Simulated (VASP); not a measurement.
Write the native input for VASP 6.6.1 that does the following.

- Task: single point
- Functional: PBE
- Potentials or basis: VASP PAW PBE potentials, release 64 (Sb, O)
- Cutoff: 600 eV
- k mesh: 6 × 6 × 6
- Occupations: gaussian, width 0.1 eV
- Spin: no spin polarisation
- Dipole correction: no
- Further INCAR settings: ALGO = Normal; EDIFF = 1e-06; NBANDS = 15

The structure of Sb2O lies in POSCAR:

```
Sb2O
1.0
    0.0000000000      3.2153758200      3.2153758200
    3.2153758200      0.0000000000      3.2153758200
    3.2153758200      3.2153758200      0.0000000000
Sb O
2 1
Direct
    0.2500000000      0.2500000000      0.2500000000
    0.7500000000      0.7500000000      0.7500000000
    0.0000000000      0.0000000000      0.0000000000
```

The cell was generated, and may not be a known phase.

One way to write it, as run:

INCAR

```
SYSTEM = Sb2O
PREC     = Accurate       ! precision mode
ENCUT    = 600            ! plane-wave cutoff, eV
EDIFF    = 1E-6           ! SCF threshold, eV
ISMEAR   = 0              ! smearing method
SIGMA    = 0.1            ! smearing width, eV
LREAL    = .FALSE.        ! projectors in reciprocal space
LASPH    = .TRUE.         ! aspherical terms in the spheres
NELM     = 120            ! most SCF steps
ALGO     = Normal         ! electronic algorithm
ISIF     = 2              ! what is computed and relaxed
LWAVE    = .FALSE.        ! write WAVECAR
LCHARG   = .FALSE.        ! write CHGCAR
GGA      = PE             ! functional
NBANDS   = 15             ! bands
GGA_COMPAT= .FALSE.
```

KPOINTS

```
regular mesh
0
G
  6 6 6
  0 0 0
```

Potentials or basis: VASP PAW PBE potentials, release 64 (Sb, O).

Launch:

```bash
$ cat potpaw_PBE.64/Sb/POTCAR potpaw_PBE.64/O/POTCAR > POTCAR
$ mpirun -np 1 vasp_std > vasp.out
```

It gave:

```json
{
  "Pressure": "-5.3 GPa",
  "Band gap on the k mesh": "zero (bands 8 and 9 overlap by 1.97 eV)"
}
```

Caveat: the cell stands under tension; spin-orbit coupling is left out, which moves the levels of the heavy elements.

Wall time 24 s on 1 thread of Intel Xeon 8481C, with other jobs on the host, peak memory 0.21 GiB.
